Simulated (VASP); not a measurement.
Input of a VASP 6.6.1 run:

INCAR

```
PREC = Accurate
ENCUT = 400
EDIFF = 1E-6
ISMEAR = -1
SIGMA = 0.01
LREAL = Auto
LASPH = T
NELM = 120
ALGO = Normal
ISIF = 2
LWAVE = F
LCHARG = F
GGA = PE
NBANDS = 871
NELECT = 1550.0
GGA_COMPAT = F
LUSENCCL = F
```

The input KPOINTS:

```
Automatic mesh
0
Gamma
  1 1 1
```

File POSCAR:

```
TiMo59S119
1.0
   15.6116446600      0.0000001400      0.0000000000
   -0.0000001500     16.2240970400      0.0000000000
    0.0000000000      0.0000000000     12.0827026900
Mo S Ti
59 119 1
Direct
   -0.0000896745      0.2220622813      0.2491424375
    0.1001110416      0.0554511591      0.2494758894
    0.0001251000      0.1111672961      0.7506957866
    0.1001749063      0.2778723509      0.7508918520
    0.0004976467      0.5556662400      0.2492666647
    0.0997224247      0.3889965013      0.2487784461
[... 171 lines left out ...]
    0.8998168001      0.9436801836      0.1201670717
    0.6072843246      0.5512685786      0.2632843066
```

Potentials or basis: VASP PAW PBE potentials, release 64 (Mo_sv, S, Ti_sv).

Launch:

```console
$ cat potpaw_PBE.64/Mo_sv/POTCAR potpaw_PBE.64/S/POTCAR potpaw_PBE.64/Ti_sv/POTCAR > POTCAR
$ mpirun -np 1 vasp_gam > vasp.out
```

What does it give for the largest force?

0.022 eV/Å.

Caveat: the k points lie up to 0.52 Å⁻¹ apart; the cell carries a net charge on a neutralising background, which shifts energy and pressure.

Timing: the PBE single point behind this (179 atoms in its input) needed 6.1 min (wall time) on one NVIDIA H100 GPU, with one MPI rank of AMD EPYC 7R13 (Zen 3). The host and GPU were shared with other jobs.
